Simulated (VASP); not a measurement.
Write the native input for VASP 6.6.1 that does the following.

```yaml
Task: single point
Functional: PBE
Potentials_or_basis: VASP PAW PBE potentials, release 64 (F)
Cutoff: 600 eV
k_mesh: 22 × 22 × 22
Occupations: fermi-dirac, width 0.08 eV
Spin: no spin polarisation
Dipole_correction: no
Further_INCAR_settings: ALGO = Normal; EDIFF = 1e-06; NBANDS = 10
```

The structure of F lies in POSCAR:

```
F
1.0
   -1.1440557332      1.1440557332      1.1440557332
    1.1440557332     -1.1440557332      1.1440557332
    1.1440557332      1.1440557332     -1.1440557332
F
1
Direct
    0.0000000000      0.0000000000      0.0000000000
```

The input as run:

INCAR

```
  PREC = Accurate
  ENCUT = 600
  EDIFF = 1E-6
  ISMEAR = -1
  SIGMA = 0.08
  LREAL = False
  LASPH = True
  NELM = 120
  ALGO = Normal
  ISIF = 2
  LWAVE = False
  LCHARG = False
  GGA = PE
  NBANDS = 10
  GGA_COMPAT = False
```

KPOINTS

```
regular mesh
0
Gamma
  22 22 22
```

Potentials or basis: VASP PAW PBE potentials, release 64 (F).

Run with:

```sh
$ cat potpaw_PBE.64/F/POTCAR > POTCAR
$ mpirun -np 1 vasp_std > vasp.out
```

It gave:

```yaml
Pressure: 109.1 GPa
Band_gap_on_the_k_mesh: zero (an odd number of electrons rules out a gap without spin polarisation)
```

Caveat: the cell stands under pressure; an odd number of electrons without spin polarisation forces a metal; a magnetic or distorted state may lie lower.

It took 7.4 s on 1 thread of Intel(R) Xeon(R) Processor (Emerald Rapids), on a shared host, peak memory 0.12 GiB.
